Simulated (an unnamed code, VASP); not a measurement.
## One calculation of NbB2, two programs

File POSCAR:

```
NbB2
1.0
    3.0860000000      0.0000000000      0.0000000000
   -1.5430000000      2.6725543961      0.0000000000
    0.0000000000      0.0000000000      3.3060000000
Nb B
1 2
Direct
    0.0000000000      0.0000000000      0.0000000000
    0.3333333333      0.6666666667      0.5000000000
    0.6666666667      0.3333333333      0.5000000000
```

Contents of INCAR.step1:

```
SYSTEM = NbB2
  PREC = Accurate
  ENCUT = 550
  ISMEAR = 0
  SIGMA = 0.1
  LREAL = .FALSE.
  LASPH = .TRUE.
  NELM = 120
  NBANDS = 16
  GGA = PE
  ALGO = Normal
  EDIFF = 1E-5
  LWAVE = .TRUE.
  LCHARG = .FALSE.
  GGA_COMPAT = .FALSE.
```

Contents of INCAR.step2:

```
SYSTEM = NbB2
  PREC = Accurate
  ENCUT = 550
  EDIFF = 1E-6
  ISMEAR = 0
  SIGMA = 0.1
  LREAL = .FALSE.
  LASPH = .TRUE.
  NELM = 120
  ALGO = Normal
  ISIF = 2
  LWAVE = .FALSE.
  LCHARG = .TRUE.
  METAGGA = R2SCAN
  LMIXTAU = .TRUE.
  LELF = .TRUE.
  LVHAR = .TRUE.
  NBANDS = 16
  ISTART = 1
  GGA_COMPAT = .FALSE.
```

KPOINTS

```
regular mesh
0
G
  6 6 6
  0 0 0
```

Input for the unnamed code:

```yaml
crystal:
  lattice:
    - [3.086, 0.0, 0.0]
    - [-1.543, 2.6725543961, 0.0]
    - [0.0, 0.0, 3.306]
  atoms:
    - { symbol: Nb, position: [0.0, 0.0, 0.0] }
    - { symbol: B, position: [0.3333333333, 0.6666666667, 0.5] }
    - { symbol: B, position: [0.6666666667, 0.3333333333, 0.5] }
basis:
  ecutwfc: 500
kpoints:
  mp_grid: { grid: [6, 6, 6] }
hamiltonian:
  xc: r2scan
scf:
  occupations: { method: gaussian, width: 0.1 }
output:
  forces: true
  stress: true
  eigenvalues: true
```

Alike in both runs: task single point; functional r2SCAN; k mesh 6 × 6 × 6; occupations gaussian, width 0.1 eV; no spin polarisation.

|  | VASP | unnamed code |
| --- | --- | --- |
| version | VASP 6.6.1 | unnamed code |
| potentials or method | VASP PAW PBE potentials, release 64 (Nb_sv, B) | scalar-relativistic, plane waves, PAW |
| plane-wave cutoff (eV) | 550 | 500 |
| valence electrons in the cell | 19 | 19 |

|  | VASP | unnamed code | unnamed code less VASP |
| --- | --- | --- | --- |
| gap on the k mesh at the Fermi level (eV) | none | none | - |
| pressure (GPa) | 4.9 | 5.0 | +0.17 |
| traceless stress, the component that is largest in VASP (GPa) | -0.23 | -0.02 | +0.211 |

VASP's potentials were made for PBE, not for r2SCAN. A gap of «none» marks a metal or a gap that the smearing closes. The functional is the same, so the differences come from potentials, cutoffs and numerics.

The k mesh is coarse, so the values compare programs but aren't converged.

Run times:

- unnamed code: 8.8 s of wall time on 1 thread of an Intel Xeon at 2.5 GHz (Skylake/Cascade Lake), started by `dft run input.yaml --threads 1 --pin off --max-ram 2560MiB --backend cpu --events-out ev --progress --plain --runs-dir out`.

Each time is that of a single run on a shared host, so it is rough. A time includes anything else that the run computed. The unnamed code was a development build. These times show the scale of the cost.
